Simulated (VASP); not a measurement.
Wanted: the native input for a VASP 6.6.1 run.

| Item | Value |
| --- | --- |
| Task | single point |
| Functional | PBE |
| Potentials or basis | VASP PAW PBE potentials, release 64 (Cm, As) |
| Cutoff | 520 eV |
| k mesh | 8 × 8 × 8 |
| Occupations | gaussian, width 0.05 eV |
| Spin | collinear spin |
| Starting moments | [7.0, 0.0] μB |
| Hubbard terms | Cm f U = 4.0 eV |
| Dipole correction | no |
| Further INCAR settings | ALGO = Fast; EDIFF = 1e-06; NBANDS = 22 |

The structure of CmAs lies in POSCAR:

```
CmAs
1.0
    3.6794485134      0.0000000000      0.0000000000
    0.0000000000      3.6794485134      0.0000000000
    0.0000000000      0.0000000000      3.6794485134
Cm As
1 1
Direct
    0.0000000000      0.0000000000      0.0000000000
    0.5000000000      0.5000000000      0.5000000000
```

One way to write it, as run:

INCAR

```
SYSTEM = CmAs
PREC = Accurate
ENCUT = 520
EDIFF = 1E-6
ISMEAR = 0
SIGMA = 0.05
LREAL = .FALSE.
LASPH = .TRUE.
NELM = 150
ALGO = Fast
ISIF = 2
LWAVE = .FALSE.
LCHARG = .FALSE.
ISPIN = 2
MAGMOM = 7 0
LORBIT = 11
LMAXMIX = 6
LDAU = .TRUE.
LDAUTYPE = 2
LDAUL = 3 -1
LDAUU = 4 0
LDAUJ = 0 0
LDAUPRINT = 1
GGA = PE
NBANDS = 22
```

KPOINTS

```
Automatic mesh
0
G
  8 8 8
  0 0 0
```

Potentials or basis: VASP PAW PBE potentials, release 64 (Cm, As).

Command:

```bash
$ cat potpaw_PBE.64/Cm/POTCAR potpaw_PBE.64/As/POTCAR > POTCAR
$ mpirun -np 1 vasp_std > vasp.out
```

Results of the run:

The pressure is -1.7 GPa. The net moment is 7.18 μB per cell. The site moments are Cm +6.99; As -0.10 μB and the valence electrons inside the program's atomic spheres are Cm 16.09; As 2.78.

Caveat: the magnetic or orbital state may not be the lowest; the U is typed as a test and isn't derived for this compound.

Run time: 3.2 min on 1 thread of AMD EPYC 7R43 64-Core Processor (Zen 3), on a shared host, peak memory 0.19 GiB.
